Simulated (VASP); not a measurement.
**WS2: single point with PBE+D3(BJ)**

The system is WS2.

```
W S
1.0
     3.15418    0.00000    0.00000
    -1.57709    2.73160    0.00000
     0.00000    0.00000   11.90300
W S
2 4
Cartesian
  0.0000 1.8211 8.9273
  1.5771 0.9105 2.9758
  0.0000 1.8211 1.4046
  1.5771 0.9105 7.3561
  0.0000 1.8211 4.5469
  1.5771 0.9105 10.4984
```

* Program: VASP 6.6.1
* Task: single point
* Functional: PBE
* Dispersion: D3(BJ)
* Potentials or basis: VASP PAW PBE potentials, release 64 (W_sv, S)
* Cutoff: 520 eV
* k mesh: 12 × 12 × 4
* Occupations: gaussian, width 0.02 eV
* Spin: no spin polarisation
* Dipole correction: no
* Further INCAR settings: ALGO = Normal; EDIFF = 1e-06; NBANDS = 35

| Property | Result |
| --- | --- |
| Pressure | 0.6 GPa |
| Band gap on the k mesh | 0.80 eV (least direct gap 1.81 eV) |
| Dispersion energy per atom | -0.445 eV |

Forces on the atoms (eV/Å):
```
W    0.000  0.000  0.000
W    0.000  0.000  0.000
S    0.000  0.000 -0.003
S    0.000  0.000 -0.003
S    0.000  0.000  0.003
S    0.000  0.000  0.003
```

Stress tensor (GPa, compression positive):
```
0.21 0.00 0.00
0.00 0.21 0.00
0.00 0.00 1.51
```

Levels at points of the mesh, in eV from the valence-band top:
```
           k point  band 22  band 23  band 24  band 25  band 26  band 27  band 28  band 29  band 30  band 31
(0.00, 0.00, 0.00)    -2.31    -2.31    -1.37    -1.31     0.00     2.16     2.16     2.16     2.16     2.18
(0.50, 0.00, 0.00)    -2.85    -2.18    -1.91    -1.86    -1.63     2.19     2.25     2.44     2.81     2.98
(0.00, 0.00, 0.50)    -2.35    -2.35    -2.35    -0.29    -0.29     2.14     2.14     2.14     2.14     2.33
(0.50, 0.00, 0.50)    -3.06    -2.02    -2.02    -1.74    -1.74     2.21     2.21     2.66     2.66     3.33
```

Run time: 2.4 min on 1 thread of Intel(R) Xeon(R) Platinum 8259CL CPU @ 2.50GHz (Skylake/Cascade Lake), on a shared host, peak memory 0.33 GiB.

Caveat: spin-orbit coupling is left out, which moves the levels of the heavy elements. A k mesh can miss the band edges.
